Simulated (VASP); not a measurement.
Ti14W (a cell with a defect): single point with PBE

Ti14W (a cell with a defect):

```
CELL_PARAMETERS angstrom
5.87871 0.00000 0.00000
-2.93936 5.09112 0.00000
0.00000 0.00000 9.29704
ATOMIC_POSITIONS crystal
Ti 0.16680 0.33446 0.13043
Ti 0.33512 0.16712 0.87947
Ti 0.17647 0.84437 0.12914
Ti 0.32324 0.68227 0.38122
Ti 0.15899 0.83069 0.62562
Ti 0.33264 0.66361 0.87368
Ti 0.65840 0.32679 0.12831
Ti 0.81361 0.17578 0.38069
Ti 0.67289 0.34542 0.62543
Ti 0.83837 0.16935 0.87327
Ti 0.66222 0.84021 0.11733
Ti 0.81954 0.68195 0.37596
Ti 0.67989 0.82348 0.62280
Ti 0.83919 0.66420 0.87994
W 0.29467 0.20354 0.41374
```

```
Program             : VASP 6.6.1
Task                : single point
Functional          : PBE
Potentials or basis : VASP PAW PBE potentials, release 64 (Ti_sv, W_sv)
Cutoff              : 400 eV
k mesh              : 4 × 4 × 2
Occupations         : methfessel-paxton, width 0.1 eV
Spin                : no spin polarisation
```

```
Pressure               : -5.0 GPa
Largest force          : 1.004 eV/Å
Band gap on the k mesh : zero (bands 91 and 92 overlap by 0.60 eV)
```

Forces on the atoms (eV/Å):
```
Ti   0.020 -0.003  0.112
Ti  -0.029  0.019  0.081
Ti   0.037  0.020  0.075
Ti  -0.062  0.006  0.102
Ti  -0.128  0.076  0.055
Ti  -0.025  0.017  0.034
Ti   0.000 -0.049  0.075
Ti  -0.021  0.049  0.104
Ti  -0.145  0.062  0.055
Ti  -0.027  0.022  0.036
Ti   0.011 -0.005  0.035
Ti   0.034 -0.026  0.028
Ti  -0.083  0.052  0.055
Ti  -0.033  0.014  0.012
W    0.450 -0.256 -0.860
```

Stress tensor (GPa, compression positive):
```
-4.42 -0.99 -0.01
-0.99 -5.39  0.02
-0.01  0.02 -5.22
```

Levels at points of the mesh, in eV from the Fermi level:
```
           k point  band 88  band 89  band 90  band 91  band 92  band 93  band 94  band 95  band 96  band 97
(0.00, 0.00, 0.00)    -0.17     0.00     0.19     0.38     0.42     0.56     0.61     0.63     0.78     0.82
(0.50, 0.00, 0.00)    -0.41    -0.26    -0.23    -0.21    -0.06    -0.03     0.09     0.18     0.23     0.32
(0.00, 0.50, 0.00)    -0.40    -0.27    -0.23    -0.21    -0.07    -0.01     0.09     0.19     0.23     0.31
(0.50, 0.50, 0.00)    -0.32    -0.28    -0.23    -0.10    -0.01     0.05     0.07     0.15     0.22     0.34
(0.00, 0.00, 0.50)    -0.42    -0.02     0.44     0.45     0.55     0.64     0.66     0.69     0.78     0.78
(0.50, 0.00, 0.50)    -0.46    -0.32    -0.24    -0.15    -0.09     0.12     0.19     0.32     0.34     0.41
(0.00, 0.50, 0.50)    -0.46    -0.32    -0.25    -0.16    -0.10     0.12     0.19     0.32     0.33     0.40
(0.50, 0.50, 0.50)    -0.42    -0.33    -0.11    -0.08     0.03     0.14     0.22     0.27     0.36     0.42
```

Wall time 17 min on 1 thread of Intel(R) Xeon(R) Platinum 8488C (Sapphire Rapids), with other jobs on the host, peak memory 0.46 GiB.

Caveat: spin-orbit coupling is left out, which moves the levels of the heavy elements.
